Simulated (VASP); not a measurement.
# Bi2Se3 in VASP: single point with PBE

Aim: the single point of Bi2Se3 with PBE.

Everything below comes from runs of VASP 6.6.1. Logs are shortened: lines on timing, memory, paths and dates and some standing lists are left out, and cuts for length are marked.

## 1. The cell of the first run

The cell holds a sheet with vacuum, 5 atoms: a = 5.209 Å, b = 5.209 Å, c = 31.019 Å, α = 90.00°, β = 90.00°, γ = 120.00°.

## 2. Single point, PBE

INCAR

```
ALGO     = Normal         # electronic algorithm
DIPOL    = 0.5 0.5 0.274
EDIFF    = 1E-6           # SCF threshold, eV
ENCUT    = 400            # plane-wave cutoff, eV
GGA      = PE             # functional
GGA_COMPAT= F            
IDIPOL   = 3            
ISIF     = 2              # what is computed and relaxed
ISMEAR   = -1             # smearing method
LASPH    = T              # aspherical terms in the spheres
LCHARG   = T              # write CHGCAR
LDIPOL   = T            
LELF     = T              # ELF
LREAL    = F              # projectors in reciprocal space
LVACPOTAV= T            
LVHAR    = T            
LWAVE    = F              # write WAVECAR
NBANDS   = 32             # bands
NELM     = 120            # most SCF steps
NELMDL   = -8           
PREC     = Accurate       # precision mode
SIGMA    = 0.02           # smearing width, eV
```

KPOINTS

```
k-points
0
Gamma
  6 6 1
```

POSCAR

```
Bi2Se3
1.0
    5.2089538051      0.0000002286      0.0000000000
   -2.6044771006      4.5110862081      0.0000000000
    0.0000000000      0.0000000000     31.0190201033
Bi Se
2 3
Direct
    0.3333333333      0.6666666667      0.3076153470
    0.6666666667      0.3333333333      0.2404354923
    0.3333333333      0.6666666667      0.2160114836
    0.6666666667      0.3333333333      0.3320393556
    0.0000000000      1.0000000000      0.2740254196
```

Potentials or basis: VASP PAW PBE potentials, release 64 (Bi_d, Se).

Command:

```bash
> cat potpaw_PBE.64/Bi_d/POTCAR potpaw_PBE.64/Se/POTCAR > POTCAR
> mpirun -np 1 vasp_std > vasp.out
```

OUTCAR:

```text
EDIFF = 1E-6
   ENCUT = 400
   GGA = PE
   ISIF = 2
   ISMEAR = -1
   LASPH = T
   LREAL = F
   NELM = 120
   NELMDL = -8
   PREC = Accurate

 ion  position               nearest neighbor table
   1  0.333  0.667  0.308-   3 2.84   4 3.10   4 3.10   4 3.10   5 3.18   5 3.18   5 3.18   2 3.66
                             2 3.66   2 3.66
   2  0.667  0.333  0.240-   4 2.84   3 3.10   3 3.10   3 3.10   5 3.18   5 3.18   5 3.18   1 3.66
                             1 3.66   1 3.66
   3  0.333  0.667  0.216-   1 2.84   2 3.10   2 3.10   2 3.10
   4  0.667  0.333  0.332-   2 2.84   1 3.10   1 3.10   1 3.10
   5  0.000  0.000  0.274-   2 3.18   2 3.18   2 3.18   1 3.18   1 3.18   1 3.18

  LATTYP: Found a hexagonal cell.
 ALAT       =     5.2089538051
 C/A-ratio  =     5.9549424441

  Lattice vectors:

 A1 = (   5.2089538051,   0.0000002286,   0.0000000000)
 A2 = (  -2.6044771006,   4.5110862081,   0.0000000000)
 A3 = (   0.0000000000,   0.0000000000,  31.0190201033)

Analysis of symmetry for initial positions (statically):
=====================================================================
 Subroutine PRICEL returns:
 Original cell was already a primitive cell.

 Routine SETGRP: Setting up the symmetry group for a
 hexagonal supercell.

 Subroutine GETGRP returns: Found 12 space group operations
 (whereof  6 operations were pure point group operations)
 out of a pool of 24 trial point group operations.

The static configuration has the point symmetry C_3v.
 The point group associated with its full space group is D_3d.

Analysis of symmetry for dynamics (positions and initial velocities):
=====================================================================
 Subroutine PRICEL returns:
 Original cell was already a primitive cell.

 Routine SETGRP: Setting up the symmetry group for a
 hexagonal supercell.

 Subroutine GETGRP returns: Found 12 space group operations
 (whereof  6 operations were pure point group operations)
 out of a pool of 24 trial point group operations.

The dynamic configuration has the point symmetry C_3v.
 The point group associated with its full space group is D_3d.

 Subroutine INISYM returns: Found 12 space group operations
 (whereof  6 operations are pure point group operations),
 and found     1 'primitive' translations

----------------------------------------------------------------------------------------
[... 85 lines left out ...]
   IBRION =     -1    ionic relax: 0-MD 1-quasi-New 2-CG
   NFREE  =      0    steps in history (QN), initial steepest desc. (CG)
   ISIF   =      2    stress and relaxation
   ISYM   =      2    0-nonsym 1-usesym 2-fastsym
   POTIM  = 0.5000    time-step for ionic-motion
   TEBEG  =    0.0;   TEEND  =   0.0 temperature during run
   PSTRESS=    0.0 pullay stress
   NELECT =      48.0000    total number of electrons
   NUPDOWN=      -1.0000    fix difference up-down
   EMIN   =  10.00;   EMAX   =-10.00  energy-range for DOS
   EFERMI =   0.00;   METHOD = LEGACY
   ISMEAR =    -1;   SIGMA  =   0.02  broadening in eV -4-tet -1-fermi 0-gaus
   EFERMI_NEDOS =   21; number of points for ismear=-14 and -15
   IALGO  =     38    algorithm
   IMIX   =      4    mixing-type and parameters
     AMIX     =   0.40;   BMIX     =  1.00
     AMIX_MAG =   1.60;   BMIX_MAG =  1.00
  volume/ion in A,a.u.               =     145.78       983.75
  Fermi-wavevector in a.u.,A,eV,Ry     =   0.661102  1.249302  5.946511  0.437056
  Thomas-Fermi vector in A             =   1.733757
   LORBIT       =      0    0 simple, 1 ext, 2 COOP (PROOUT), +10 PAW based schemes
   GGA     = PE    functional components
   LHFCALC =     F    Hartree Fock is set to
   AEXX    =    0.0000 exact exchange contribution
   IVDW    =     0    specifies the selected vdW correction
   LEPSILON=     F    determine dielectric tensor
   LRPA    =     F    only Hartree local field effects (RPA)
 non-spin polarized calculation
  energy-cutoff  :      400.00
  volume of cell :      728.89
 maximum number of plane-waves:     13379
 NGX is ok and might be reduce to    36

 dipolmoment           0.000000      0.000000     -0.000002 electrons x Angstroem

 number of electron      47.9999997 magnetization

 dipolmoment           0.000000      0.000000      0.000001 electrons x Angstroem

 Free energy of the ion-electron system (eV)
  ---------------------------------------------------
  ext. energy  EPLUGINS =         0.00000000
  ---------------------------------------------------
  free energy    TOTEN  =       -18.47337363 eV

  energy without entropy =      -18.47337363  energy(sigma->0) =      -18.47337363

 E-fermi :  -2.4309     XC(G=0):  -2.2240

 val. band max:       -2.8371241228   @ k =   0.5000   0.0000   0.0000
 cond. band min:      -2.0283733343   @ k =   0.0000   0.0000   0.0000
 fundamental gap:      0.8087507885
 Fermi energy:        -2.4308552986

 k-point     1 :       0.0000    0.0000    0.0000
  band No.  band energies     occupation
      1     -26.1668      2.00000
      2     -26.1668      2.00000
      3     -26.1599      2.00000
      4     -26.1310      2.00000
      5     -26.1310      2.00000
      6     -26.1219      2.00000
[... 234 lines left out ...]
     31       2.6034      0.00000
     32       2.9807      0.00000

------------------------ aborting loop because EDIFF is reached ----------------------------------------

  FORCE on cell =-STRESS in cart. coord.  units (eV):
  Direction    XX          YY          ZZ          XY          YZ          ZX
  --------------------------------------------------------------------------------------
  -------------------------------------------------------------------------------------
  Total       -0.0156176     -0.0156176     -0.0366581      0.0000000      0.0000000     -0.0000000
  in kB       -0.0343293     -0.0343293     -0.0805788      0.0000000      0.0000000     -0.0000000
  external PRESSURE =      -0.0497458 kB  Pullay stress =       0.0000000 kB

 VOLUME and BASIS-vectors are now :
 -----------------------------------------------------------------------------
  energy-cutoff  :      400.00
  volume of cell :      728.89
      direct lattice vectors                 reciprocal lattice vectors
     5.208953805  0.000000229  0.000000000     0.191977125  0.110838056  0.000000000
    -2.604477101  4.511086208  0.000000000    -0.000000010  0.221676095  0.000000000
     0.000000000  0.000000000 31.019020103     0.000000000  0.000000000  0.032238285

 POSITION                                       TOTAL-FORCE (eV/Angst)
 -----------------------------------------------------------------------------------
     -0.00000      3.00739      9.54193        -0.000000      0.000000      0.008099
      2.60448      1.50370      7.45807        -0.000000     -0.000000     -0.008099
     -0.00000      3.00739      6.70046         0.000000     -0.000000     -0.005107
      2.60448      1.50370     10.29954        -0.000000      0.000000      0.005107
      0.00000      0.00000      8.50000         0.000000     -0.000000      0.000000
 -----------------------------------------------------------------------------------
    total drift:                                0.000000      0.000000     -0.000035

  FREE ENERGIE OF THE ION-ELECTRON SYSTEM (eV)
  ---------------------------------------------------
  free  energy   TOTEN  =       -18.4733736347 eV

  energy  without entropy=      -18.4733736345  energy(sigma->0) =      -18.47337363

 vacuum level on the upper side and lower side of the slab         1.865         1.865
```

OSZICAR:

```text
N       E                     dE             d eps       ncg     rms          rms(c)
DAV:   1     0.353900675774E+03    0.35390E+03   -0.16866E+04   608   0.886E+02
DAV:   2     0.225139674228E+02   -0.33139E+03   -0.32452E+03   632   0.257E+02
DAV:   3    -0.181448214126E+02   -0.40659E+02   -0.39915E+02   544   0.970E+01
[... 18 lines left out ...]
DAV:  22    -0.184733633117E+02   -0.18660E-04   -0.59851E-07   344   0.194E-03    0.877E-04
DAV:  23    -0.184733677068E+02   -0.43951E-05   -0.40557E-08   344   0.131E-03    0.326E-04
DAV:  24    -0.184733713402E+02   -0.36334E-05   -0.11326E-07   296   0.871E-04    0.252E-04
DAV:  25    -0.184733726639E+02   -0.13236E-05   -0.28072E-08   344   0.531E-04    0.191E-04
DAV:  26    -0.184733736347E+02   -0.97082E-06   -0.13191E-08   312   0.380E-04
   1 F= -.18473374E+02 E0= -.18473374E+02  d E =-.212746E-09
```

Run time: 3.8 min. Hardware: 1 thread of Intel Xeon (Emerald Rapids), shared host; peak memory 0.63 GiB.

What came out:

```
Free energy            : -18.4734 eV
Largest force          : 0.008 eV/Å
Band gap on the k mesh : 0.81 eV (least direct gap 1.07 eV)
```

Forces on the atoms (eV/Å):
```
Bi   0.000  0.000  0.008
Bi   0.000  0.000 -0.008
Se   0.000  0.000 -0.005
Se   0.000  0.000  0.005
Se   0.000  0.000  0.000
```

Caveat: spin-orbit coupling is left out, which moves the levels of the heavy elements.
